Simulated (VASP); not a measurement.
Write the native input for VASP 6.6.1 that does the following.

```
Task                   : single point
Functional             : PBEsol
Potentials or basis    : VASP PAW PBE potentials, release 64 (Be, C, H)
Cutoff                 : 520 eV
k mesh                 : 5 × 4 × 1
Occupations            : gaussian, width 0.05 eV
Spin                   : no spin polarisation
Dipole correction      : no
Further INCAR settings : LREAL = Auto; ALGO = Normal; EDIFF = 1e-06; NBANDS = 36
```

The structure of Be18HC lies in POSCAR:

```
Be18HC
1.0
    4.5800000000      0.0000000000      0.0000000000
    3.4350000000      5.9495950000      0.0000000000
    0.0000000000      0.0000000000     16.5884300000
Be C H
18 1 1
Direct
    0.0000000000      0.0000000000      0.0602829804
    0.5000000000      0.0000000000      0.0602829804
    0.0000000420      0.3333332773      0.0602829804
    0.5000000420      0.3333332773      0.0602829804
    0.0000000840      0.6666665546      0.0602829804
    0.5000000840      0.6666665546      0.0602829804
   -0.1616230639      0.2208921784      0.1693829374
    0.3223366814      0.2346119358      0.1710414427
   -0.1729869202      0.5531208427      0.1675915683
    0.3144423012      0.5563491296      0.1689502864
   -0.1478157426      0.8952952260      0.1685232418
    0.3587503794      0.8904096833      0.1810987538
    0.0555146292      0.0076270738      0.2904939165
    0.5294318816      0.0567467197      0.2819164924
   -0.0043586852      0.3493489893      0.2819836476
    0.4802912312      0.3520725360      0.2845856419
   -0.0886341612      0.6979328845      0.2824523478
    0.4631196233      0.6392623363      0.2750734699
    0.4786814232      0.8526541723      0.3029363840
    1.0780562301      0.5527826684      0.3520303609
```

One way to write it, as run:

INCAR

```
  PREC = Accurate
  ENCUT = 520
  EDIFF = 1E-6
  ISMEAR = 0
  SIGMA = 0.05
  LREAL = Auto
  LASPH = T
  NELM = 100
  ALGO = Normal
  ISIF = 2
  LWAVE = F
  LCHARG = T
  GGA = PS
  LELF = T
  LVHAR = T
  NBANDS = 36
```

KPOINTS

```
regular mesh
0
Gamma
  5 4 1
```

Potentials or basis: VASP PAW PBE potentials, release 64 (Be, C, H).

The run is started by

```sh
$ cat potpaw_PBE.64/Be/POTCAR potpaw_PBE.64/C/POTCAR potpaw_PBE.64/H/POTCAR > POTCAR
$ mpirun -np 1 vasp_std > vasp.out
```

Results of the run:

* Largest force: 1.405 eV/Å
* Band gap on the k mesh: zero (an odd number of electrons rules out a gap without spin polarisation)

Caveat: there is no dipole correction, which matters where the two faces differ; the PAW data sets were made with another functional, which shifts forces and pressure a little.

It took 4.3 min on 1 thread of Intel(R) Xeon(R) 6975P-C (Granite Rapids), with other jobs on the host, peak memory 0.56 GiB.
